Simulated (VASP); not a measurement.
A run of VASP 6.6.1 is set up as follows.

The input INCAR:

```
SYSTEM = Mn
ALGO = Normal
EDIFF = 1E-6
ENCUT = 500
GGA = PE
GGA_COMPAT = .FALSE.
ISIF = 2
ISMEAR = -1
LASPH = .TRUE.
LCHARG = .TRUE.
LELF = .TRUE.
LREAL = .FALSE.
LVHAR = .TRUE.
LWAVE = .FALSE.
NBANDS = 20
NELM = 120
PREC = Accurate
SIGMA = 0.1
```

KPOINTS

```
k-points
0
G
  6 6 6
  0 0 0
```

The input POSCAR:

```
Mn
1.0
    0.0000000000      2.4761568714      2.4761568714
    2.4761568714      0.0000000000      2.4761568714
    2.4761568714      2.4761568714      0.0000000000
Mn
2
Direct
    0.1250000000      0.1250000000      0.1250000000
    0.8750000000      0.8750000000      0.8750000000
```

Potentials or basis: VASP PAW PBE potentials, release 64 (Mn_pv).

Launch:

```sh
$ cat potpaw_PBE.64/Mn_pv/POTCAR > POTCAR
$ mpirun -np 1 vasp_std > vasp.out
```

Question: Predict the band gap on the k mesh.

Answer: Zero (band 13 reaches 6.48 eV, above the bottom of band 14 at 5.88 eV).

Question: Predict the pressure.

Answer: 0.6 GPa.

Caveat: the k points lie up to 0.37 Å⁻¹ apart; the run has no spin polarisation. Spin polarisation is off, so any magnetic state and its effect on volume and gap are missing.

Timing: the PBE single point behind this (2 atoms in its input) took 7.7 s of wall time on one MPI rank of Intel Xeon 6975P-C (Granite Rapids). The host was shared, so the time is rough.
